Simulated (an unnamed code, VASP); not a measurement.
# Mg3Sn2N2 in VASP and in the unnamed code

```
Mg Sn N
1.0
     5.27797    0.00000    0.00000
    -2.63899    4.57086    0.00000
     0.00000    0.00000    5.05053
Mg Sn N
3 2 2
Direct
  0.16968 0.83032 0.00000
  0.16968 0.33936 0.00000
  0.66064 0.83032 0.00000
  0.00000 0.00000 0.50000
  0.66667 0.33333 0.00000
  0.33333 0.66667 0.88738
  0.33333 0.66667 0.11262
```

Alike in both runs: task relaxation of cell and atoms; functional PBE; k mesh 4 × 4 × 3; occupations gaussian, width 0.2 eV; no spin polarisation.

```csv
,VASP,unnamed code
version,VASP 6.6.1,unnamed code
potentials or method,"VASP PAW PBE potentials, release 64 (Mg, Sn_d, N), cutoff 600 eV","scalar-relativistic, plane waves, PAW"
valence electrons in the cell,44,68
```

|  | VASP | unnamed code | unnamed code less VASP |
| --- | --- | --- | --- |
| gap on the k mesh at the Fermi level, each at its own relaxed structure (eV) | none | none | - |
| relaxed volume (Å³/atom) | 25.13 | 25.28 | +0.158 |
| relaxed length of the cell vector where the two differ most in proportion (Å) | 6.499 | 6.522 | +0.0229 |

A gap of «none» marks a metal or a gap that the smearing closes. VASP's potentials hold 44 valence electrons a cell and the unnamed code's 68, so a difference there can come from the potentials and not from the codes.

The k mesh is coarse, so the values compare programs but aren't converged. Noted on VASP's run: the standard files for N, O and F lose accuracy on very short bonds; the volume moved by over 15 %.

Run times:

- unnamed code: 66 s of wall time on 1 thread of an Intel Xeon at 2.7 GHz, started by `dft run input.yaml --threads 1 --pin off --max-ram 2560MiB --backend cpu --events-out ev --progress --plain --runs-dir out`.

Each time is that of a single run on a host shared with other jobs, which can slow it. The unnamed code's time covers its whole relaxation, of 12 steps. The unnamed code was a development build. These times show the scale of the cost.
